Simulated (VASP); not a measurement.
# Zn4HS4 (a cell with a defect) in VASP: notebook

Runs on Zn4HS4 (a cell with a defect). Level: LDA. Tasks: single point.

Everything below comes from runs of VASP 6.6.1. Logs are shortened: lines on timing, memory, paths and dates and some standing lists are left out, and cuts for length are marked.

## (1) The cell of the first run

The cell holds a defect, 9 atoms: a = 3.811 Å, b = 7.622 Å, c = 6.234 Å, α = 90.00°, β = 90.00°, γ = 120.00°.

## (2) Single point, LDA

INCAR

```
  PREC = Accurate
  ENCUT = 400
  EDIFF = 1E-6
  ISMEAR = 0
  SIGMA = 0.1
  LREAL = False
  LASPH = True
  NELM = 120
  ALGO = Normal
  ISIF = 2
  LWAVE = False
  LCHARG = False
  GGA = CA
  NBANDS = 46
  GGA_COMPAT = False
```

KPOINTS

```
regular mesh
0
Gamma
  3 2 2
```

POSCAR

```
Zn4HS4
1.0
    3.8110000000      0.0000000000      0.0000000000
   -3.8110000000      6.6008460000      0.0000000000
    0.0000000000      0.0000000000      6.2340000000
Zn S H
4 4 1
Direct
    0.3333333333      0.3333333333      0.0000000000
    0.6666666667      0.1666666667      0.5000000000
    0.3333333333      0.8333333333      0.0000000000
    0.6666666667      0.6666666667      0.5000000000
    0.3333333333      0.3333333333      0.3850000000
    0.6666666667      0.1666666667      0.8850000000
    0.3333333333      0.8333333333      0.3850000000
    0.6666666667      0.6666666667      0.8850000000
   -0.1109945604     -0.1109945604      0.3535004812
```

Potentials or basis: VASP PAW LDA potentials, release 64 (Zn, S, H).

On the command line:

```bash
> cat potpaw_LDA.64/Zn/POTCAR potpaw_LDA.64/S/POTCAR potpaw_LDA.64/H/POTCAR > POTCAR
> mpirun -np 1 vasp_std > vasp.out
```

OUTCAR:

```text
PREC = Accurate
   ENCUT = 400
   EDIFF = 1E-6
   ISMEAR = 0
   LREAL = False
   LASPH = True
   NELM = 120
   ISIF = 2
   GGA = CA

 ion  position               nearest neighbor table
   1  0.333  0.333  0.000-   6 2.31   6 2.31   8 2.31   5 2.40
   2  0.667  0.167  0.500-   5 2.31   5 2.31   7 2.31   6 2.40
   3  0.333  0.833  0.000-   8 2.31   8 2.31   6 2.31   7 2.40
   4  0.667  0.667  0.500-   9 1.73   7 2.31   7 2.31   5 2.31   8 2.40
   5  0.333  0.333  0.385-   2 2.31   2 2.31   4 2.31   1 2.40
   6  0.667  0.167  0.885-   1 2.31   1 2.31   3 2.31   2 2.40
   7  0.333  0.833  0.385-   4 2.31   4 2.31   2 2.31   3 2.40
   8  0.667  0.667  0.885-   3 2.31   3 2.31   1 2.31   4 2.40
   9  0.889  0.889  0.354-   4 1.73

  LATTYP: Found a simple orthorhombic cell.
 ALAT       =     3.8110000000
 B/A-ratio  =     1.6357911309
 C/A-ratio  =     1.7320509053

  Lattice vectors:

 A1 = (  -3.8110000000,   0.0000000000,   0.0000000000)
 A2 = (   0.0000000000,   0.0000000000,   6.2340000000)
 A3 = (   0.0000000000,   6.6008460000,   0.0000000000)

Analysis of symmetry for initial positions (statically):
=====================================================================
 Subroutine PRICEL returns:
 Original cell was already a primitive cell.

 Routine SETGRP: Setting up the symmetry group for a
 simple orthorhombic supercell.

 Subroutine GETGRP returns: Found  2 space group operations
 (whereof  2 operations were pure point group operations)
 out of a pool of  8 trial point group operations.

The static configuration has the point symmetry C_1h.

Analysis of symmetry for dynamics (positions and initial velocities):
=====================================================================
 Subroutine PRICEL returns:
 Original cell was already a primitive cell.

 Routine SETGRP: Setting up the symmetry group for a
 simple orthorhombic supercell.

 Subroutine GETGRP returns: Found  2 space group operations
 (whereof  2 operations were pure point group operations)
 out of a pool of  8 trial point group operations.

The dynamic configuration has the point symmetry C_1h.

 Subroutine INISYM returns: Found  2 space group operations
 (whereof  2 operations are pure point group operations),
 and found     1 'primitive' translations

----------------------------------------------------------------------------------------

                                     Primitive cell

  volume of cell :     156.8214

  direct lattice vectors                    reciprocal lattice vectors
     3.811000000  0.000000000  0.000000000     0.262398321  0.151495733  0.000000000
    -3.811000000  6.600846000  0.000000000     0.000000000  0.151495733  0.000000000
     0.000000000  0.000000000  6.234000000     0.000000000  0.000000000  0.160410651

  length of vectors
     3.811000000  7.622000322  6.234000000     0.302991478  0.151495733  0.160410651

  position of ions in fractional coordinates (direct lattice)
     0.333333333  0.333333333  0.000000000
     0.666666667  0.166666667  0.500000000
     0.333333333  0.833333333  0.000000000
     0.666666667  0.666666667  0.500000000
     0.333333333  0.333333333  0.385000000
     0.666666667  0.166666667  0.885000000
     0.333333333  0.833333333  0.385000000
     0.666666667  0.666666667  0.885000000
     0.889005440  0.889005440  0.353500481

  ion indices of the primitive-cell ions
   primitive index   ion index
                 1           1
                 2           2
                 3           3
                 4           4
                 5           5
                 6           6
                 7           7
                 8           8
                 9           9

----------------------------------------------------------------------------------------

 KPOINTS: regular mesh

Automatic generation of k-mesh.
 Grid dimensions read from file:
 generate k-points for:    3    2    2

 Generating k-lattice:

  Cartesian coordinates                     Fractional coordinates (reciprocal lattice)
     0.087466107  0.050498578  0.000000000     0.333333333  0.000000000  0.000000000
     0.000000000  0.075747866  0.000000000     0.000000000  0.500000000  0.000000000
     0.000000000  0.000000000  0.080205326     0.000000000  0.000000000  0.500000000

  Length of vectors
     0.100997159  0.075747866  0.080205326

  Shift w.r.t. Gamma in fractional coordinates (k-lattice)
     0.000000000  0.000000000  0.000000000

 -----------------------------------------------------------------------------
|                                                                             |
|           W    W    AA    RRRRR   N    N  II  N    N   GGGG   !!!           |
|           W    W   A  A   R    R  NN   N  II  NN   N  G    G  !!!           |
|           W    W  A    A  R    R  N N  N  II  N N  N  G       !!!           |
|           W WW W  AAAAAA  RRRRR   N  N N  II  N  N N  G  GGG   !            |
|           WW  WW  A    A  R   R   N   NN  II  N   NN  G    G                |
|           W    W  A    A  R    R  N    N  II  N    N   GGGG   !!!           |
|                                                                             |
|     Your reciprocal lattice and k-lattice belong to different lattice       |
|     classes:                                                                |
|                                                                             |
|        The reciprocal lattice is simple orthorhombic,                       |
|        whereas your k-lattice is simple monoclinic.                         |
|                                                                             |
|     Results are often still useful ...                                      |
|                                                                             |
 -----------------------------------------------------------------------------

 WARNING: IBZKPT: internal override: KBLOWUP is changed to .FALSE.
      ... skipping the blow-up phase ...

 Subroutine IBZKPT returns following result:
 ===========================================

 Found      8 irreducible k-points:

 Following reciprocal coordinates:
            Coordinates               Weight
  0.000000  0.000000  0.000000      1.000000
  0.333333  0.000000  0.000000      2.000000
  0.000000  0.500000  0.000000      1.000000
  0.333333  0.500000  0.000000      2.000000
  0.000000  0.000000  0.500000      1.000000
  0.333333  0.000000  0.500000      2.000000
  0.000000  0.500000  0.500000      1.000000
  0.333333  0.500000  0.500000      2.000000
   k-points           NKPTS =      8   k-points in BZ     NKDIM =      8   number of bands    NBANDS=     46
   number of dos      NEDOS =    301   number of ions     NIONS =      9
   total plane-waves  NPLWV =  58800
   dimension x,y,z NGX =    28 NGY =   50 NGZ =   42
   dimension x,y,z NGXF=    56 NGYF=  100 NGZF=   84
   ions per type =               4   4   1
   NGX,Y,Z   is equivalent  to a cutoff of  12.21, 10.91, 11.20 a.u.
   NGXF,Y,Z  is equivalent  to a cutoff of  24.43, 21.81, 22.40 a.u.
 SYSTEM =  unknown system
   PREC   = accura    normal or accurate (medium, high low for compatibility)
   ISTART =      0    job   : 0-new  1-cont  2-samecut
   ICHARG =      2    charge: 1-file 2-atom 10-const
   ISPIN  =      1    spin polarized calculation?
   LNONCOLLINEAR =      F non collinear calculations
   LSORBIT =      F    spin-orbit coupling
   LASPH  =      T    aspherical Exc in radial PAW
   ENCUT  =  400.0 eV  29.40 Ry    5.42 a.u.   6.21 12.43 10.17*2*pi/ulx,y,z
   NELM   =    120;   NELMIN=  2; NELMDL= -5     # of ELM steps
   EDIFF  = 0.1E-05   stopping-criterion for ELM
   LREAL  =      F    real-space projection
   EDIFFG = 0.1E-04   stopping-criterion for IOM
   NSW    =      0    number of steps for IOM
   IBRION =     -1    ionic relax: 0-MD 1-quasi-New 2-CG
   NFREE  =      0    steps in history (QN), initial steepest desc. (CG)
   ISIF   =      2    stress and relaxation
   ISYM   =      2    0-nonsym 1-usesym 2-fastsym
   POTIM  = 0.5000    time-step for ionic-motion
   TEBEG  =    0.0;   TEEND  =   0.0 temperature during run
   PSTRESS=    0.0 pullay stress
   NELECT =      73.0000    total number of electrons
   NUPDOWN=      -1.0000    fix difference up-down
   EMIN   =  10.00;   EMAX   =-10.00  energy-range for DOS
   EFERMI =   0.00;   METHOD = LEGACY
   ISMEAR =     0;   SIGMA  =   0.10  broadening in eV -4-tet -1-fermi 0-gaus
   EFERMI_NEDOS =   21; number of points for ismear=-14 and -15
   IALGO  =     38    algorithm
   IMIX   =      4    mixing-type and parameters
     AMIX     =   0.40;   BMIX     =  1.00
     AMIX_MAG =   1.60;   BMIX_MAG =  1.00
  volume/ion in A,a.u.               =      17.42       117.59
  Fermi-wavevector in a.u.,A,eV,Ry     =   1.268763  2.397615 21.902125  1.609761
  Thomas-Fermi vector in A             =   2.401841
   LORBIT       =      0    0 simple, 1 ext, 2 COOP (PROOUT), +10 PAW based schemes
   GGA     = CA    functional components
   LHFCALC =     F    Hartree Fock is set to
   AEXX    =    0.0000 exact exchange contribution
   IVDW    =     0    specifies the selected vdW correction
   LEPSILON=     F    determine dielectric tensor
   LRPA    =     F    only Hartree local field effects (RPA)
 non-spin polarized calculation
 Gauss-broadening in eV      SIGMA  =   0.10
  energy-cutoff  :      400.00
  volume of cell :      156.82
 maximum number of plane-waves:      2880
 NGX is ok and might be reduce to    28

 number of electron      72.9999900 magnetization

 Free energy of the ion-electron system (eV)
  ---------------------------------------------------
  ext. energy  EPLUGINS =         0.00000000
  ---------------------------------------------------
  free energy    TOTEN  =       -34.23693537 eV

  energy without entropy =      -34.22190006  energy(sigma->0) =      -34.22941772

 E-fermi :   4.8575     XC(G=0): -10.1806

 val. band max:        4.2418483106   @ k =   0.0000   0.0000   0.0000
 cond. band min:       4.9016661518   @ k =   0.3333   0.0000   0.0000
 fundamental gap:      0.6598178411
 Fermi energy:         4.8575077084

 k-point     1 :       0.0000    0.0000    0.0000
  band No.  band energies     occupation
      1     -11.5014      2.00000
      2     -10.4422      2.00000
      3     -10.0461      2.00000
      4      -9.7381      2.00000
      5      -4.7596      2.00000
      6      -4.7117      2.00000
[... 38 lines left out ...]
     45       9.0220      0.00000
     46       9.1440      0.00000

 k-point     2 :       0.3333    0.0000    0.0000
  band No.  band energies     occupation
      1     -10.8506      2.00000
      2     -10.1768      2.00000
      3      -9.8434      2.00000
      4      -9.6967      2.00000
      5      -5.4842      2.00000
      6      -4.4862      2.00000
[... 38 lines left out ...]
     45       8.8968      0.00000
     46       9.1376      0.00000

 k-point     3 :       0.0000    0.5000    0.0000
  band No.  band energies     occupation
      1     -11.3589      2.00000
      2     -10.5781      2.00000
      3     -10.0679      2.00000
      4      -9.8115      2.00000
      5      -4.7910      2.00000
      6      -4.6884      2.00000
[... 38 lines left out ...]
     45       8.8695      0.00000
     46       9.1676      0.00000

 k-point     4 :       0.3333    0.5000    0.0000
  band No.  band energies     occupation
      1     -10.8929      2.00000
      2     -10.1405      2.00000
      3      -9.8186      2.00000
      4      -9.7111      2.00000
      5      -5.4465      2.00000
      6      -4.4750      2.00000
[... 38 lines left out ...]
     45       8.7284      0.00000
     46       9.2776      0.00000

 k-point     5 :       0.0000    0.0000    0.5000
  band No.  band energies     occupation
      1     -11.3509      2.00000
      2     -10.5183      2.00000
      3     -10.1130      2.00000
      4      -9.8077      2.00000
      5      -4.7938      2.00000
      6      -4.7107      2.00000
[... 38 lines left out ...]
     45       8.5934      0.00000
     46       8.7226      0.00000

 k-point     6 :       0.3333    0.0000    0.5000
  band No.  band energies     occupation
      1     -10.7696      2.00000
      2     -10.0128      2.00000
      3      -9.9701      2.00000
      4      -9.8088      2.00000
      5      -5.5306      2.00000
      6      -4.5181      2.00000
[... 38 lines left out ...]
     45       7.8677      0.00000
     46       9.3291      0.00000

 k-point     7 :       0.0000    0.5000    0.5000
  band No.  band energies     occupation
      1     -11.2570      2.00000
      2     -10.2625      2.00000
      3     -10.2234      2.00000
      4     -10.1548      2.00000
      5      -4.8184      2.00000
      6      -4.6860      2.00000
[... 38 lines left out ...]
     45       8.9226      0.00000
     46       9.4372      0.00000

 k-point     8 :       0.3333    0.5000    0.5000
  band No.  band energies     occupation
      1     -10.7943      2.00000
      2     -10.0792      2.00000
      3      -9.9433      2.00000
      4      -9.7395      2.00000
      5      -5.4894      2.00000
      6      -4.5001      2.00000
[... 38 lines left out ...]
     45       8.3296      0.00000
     46       8.9589      0.00000

------------------------ aborting loop because EDIFF is reached ----------------------------------------

  FORCE on cell =-STRESS in cart. coord.  units (eV):
  Direction    XX          YY          ZZ          XY          YZ          ZX
  --------------------------------------------------------------------------------------
  -------------------------------------------------------------------------------------
  Total        1.4613291     -1.5310880     -3.7272590      0.0000000     -0.2707527      0.0000000
  in kB       14.9297753    -15.6424721    -38.0798131      0.0000000     -2.7661650      0.0000000
  external PRESSURE =     -12.9308366 kB  Pullay stress =       0.0000000 kB

 VOLUME and BASIS-vectors are now :
 -----------------------------------------------------------------------------
  energy-cutoff  :      400.00
  volume of cell :      156.82
      direct lattice vectors                 reciprocal lattice vectors
     3.811000000  0.000000000  0.000000000     0.262398321  0.151495733  0.000000000
    -3.811000000  6.600846000  0.000000000     0.000000000  0.151495733  0.000000000
     0.000000000  0.000000000  6.234000000     0.000000000  0.000000000  0.160410651

 POSITION                                       TOTAL-FORCE (eV/Angst)
 -----------------------------------------------------------------------------------
      0.00000      2.20028      0.00000         0.000000     -0.021676      0.282153
      1.90550      1.10014      3.11700        -0.000000      0.280296      0.484841
     -1.90550      5.50070      0.00000         0.000000      0.057168      0.023891
      0.00000      4.40056      3.11700        -0.000000     -0.867663      0.878241
      0.00000      2.20028      2.40009         0.000000      0.044163     -0.361793
      1.90550      1.10014      5.51709         0.000000     -0.051093     -0.322197
     -1.90550      5.50070      2.40009        -0.000000      0.624730     -0.707705
      0.00000      4.40056      5.51709         0.000000      0.043816     -0.324671
      0.00000      5.86819      2.20372         0.000000     -0.109741      0.047240
 -----------------------------------------------------------------------------------
    total drift:                               -0.000002     -0.000129     -0.000243

  FREE ENERGIE OF THE ION-ELECTRON SYSTEM (eV)
  ---------------------------------------------------
  free  energy   TOTEN  =       -34.2369353711 eV

  energy  without entropy=      -34.2219000596  energy(sigma->0) =      -34.22941772
```

It took 45 s on 1 thread of Intel Xeon 8481C, shared host; peak memory 0.2 GiB.

What came out:

```yaml
Free_energy: -34.2369 eV
Pressure: -1.3 GPa
Largest_force: 1.235 eV/Å
Band_gap_on_the_k_mesh: zero (an odd number of electrons rules out a gap without spin polarisation)
```

Forces on the atoms (eV/Å):
```
Zn   0.000 -0.022  0.282
Zn   0.000  0.280  0.485
Zn   0.000  0.057  0.024
Zn   0.000 -0.868  0.878
S    0.000  0.044 -0.362
S    0.000 -0.051 -0.322
S    0.000  0.625 -0.708
S    0.000  0.044 -0.325
H    0.000 -0.110  0.047
```

Caveat: the k points lie up to 0.57 Å⁻¹ apart, too coarse for converged energies and pressures of a metal; an odd number of electrons without spin polarisation forces a metal; a magnetic or distorted state may lie lower.

## (3) Single point, LDA

INCAR

```
SYSTEM = Zn4HS4
  PREC = Accurate
  ENCUT = 400
  EDIFF = 1E-6
  ISMEAR = 0
  SIGMA = 0.1
  LREAL = .False.
  LASPH = .True.
  NELM = 120
  ALGO = Normal
  ISIF = 2
  LWAVE = .False.
  LCHARG = .True.
  LELF = .True.
  LVHAR = .True.
  NBANDS = 46
  GGA_COMPAT = .False.
```

KPOINTS

```
Automatic mesh
0
Gamma
  3 2 2
  0 0 0
```

POSCAR, as its differences from that of step 2:

```diff
@@ -16,2 +16,2 @@
     0.6666666667      0.6666666667      0.8850000000
-   -0.1109945604     -0.1109945604      0.3535004812
+    0.1109944089      0.1109944089     -0.1464993584
```

Potentials or basis: VASP PAW LDA potentials, release 64 (Zn, S, H).

On the command line:

```bash
> cat potpaw_LDA.64/Zn/POTCAR potpaw_LDA.64/S/POTCAR potpaw_LDA.64/H/POTCAR > POTCAR
> mpirun -np 1 vasp_std > vasp.out
```

OUTCAR:

```text
SYSTEM = Zn4HS4
   PREC = Accurate
   ENCUT = 400
   EDIFF = 1E-6
   ISMEAR = 0
   LREAL = .False.
   LASPH = .True.
   NELM = 120
   ISIF = 2

 ion  position               nearest neighbor table
   1  0.333  0.333  0.000-   9 1.73   6 2.31   6 2.31   8 2.31   5 2.40
   2  0.667  0.167  0.500-   5 2.31   5 2.31   7 2.31   6 2.40
   3  0.333  0.833  0.000-   8 2.31   8 2.31   6 2.31   7 2.40
   4  0.667  0.667  0.500-   7 2.31   7 2.31   5 2.31   8 2.40
   5  0.333  0.333  0.385-   2 2.31   2 2.31   4 2.31   1 2.40
   6  0.667  0.167  0.885-   1 2.31   1 2.31   3 2.31   2 2.40
   7  0.333  0.833  0.385-   4 2.31   4 2.31   2 2.31   3 2.40
[... 615 lines left out ...]
  external PRESSURE =     -12.9204571 kB  Pullay stress =       0.0000000 kB

 VOLUME and BASIS-vectors are now :
 -----------------------------------------------------------------------------
  energy-cutoff  :      400.00
  volume of cell :      156.82
      direct lattice vectors                 reciprocal lattice vectors
     3.811000000  0.000000000  0.000000000     0.262398321  0.151495733  0.000000000
    -3.811000000  6.600846000  0.000000000     0.000000000  0.151495733  0.000000000
     0.000000000  0.000000000  6.234000000     0.000000000  0.000000000  0.160410651

 POSITION                                       TOTAL-FORCE (eV/Angst)
 -----------------------------------------------------------------------------------
      0.00000      2.20028      0.00000        -0.000000      0.867691      0.878268
      1.90550      1.10014      3.11700         0.000000     -0.057179      0.023895
     -1.90550      5.50070      0.00000        -0.000000     -0.280288      0.484839
      0.00000      4.40056      3.11700        -0.000000      0.021667      0.282144
      0.00000      2.20028      2.40009        -0.000000     -0.043796     -0.324692
      1.90550      1.10014      5.51709        -0.000000     -0.624715     -0.707692
     -1.90550      5.50070      2.40009        -0.000000      0.051073     -0.322200
      0.00000      4.40056      5.51709        -0.000000     -0.044194     -0.361802
      0.00000      0.73266      5.32072         0.000000      0.109742      0.047240
 -----------------------------------------------------------------------------------
    total drift:                               -0.000002      0.000172     -0.000228

  FREE ENERGIE OF THE ION-ELECTRON SYSTEM (eV)
  ---------------------------------------------------
  free  energy   TOTEN  =       -34.2369353150 eV

  energy  without entropy=      -34.2218999938  energy(sigma->0) =      -34.22941765
```

It took 39 s on 1 thread of Intel Xeon 8481C, shared host; peak memory 0.2 GiB.

Results:

```
Free energy            : -34.2369 eV
Pressure               : -1.3 GPa
Largest force          : 1.235 eV/Å
Band gap on the k mesh : zero (an odd number of electrons rules out a gap without spin polarisation)
```

Forces on the atoms (eV/Å):
```
Zn   0.000  0.868  0.878
Zn   0.000 -0.057  0.024
Zn   0.000 -0.280  0.485
Zn   0.000  0.022  0.282
S    0.000 -0.044 -0.325
S    0.000 -0.625 -0.708
S    0.000  0.051 -0.322
S    0.000 -0.044 -0.362
H    0.000  0.110  0.047
```

Caveat: the k points lie up to 0.57 Å⁻¹ apart, too coarse for converged energies and pressures of a metal; an odd number of electrons without spin polarisation forces a metal; a magnetic or distorted state may lie lower.

The gap in the log of VASP goes by the Fermi energy; the results here count the filled bands.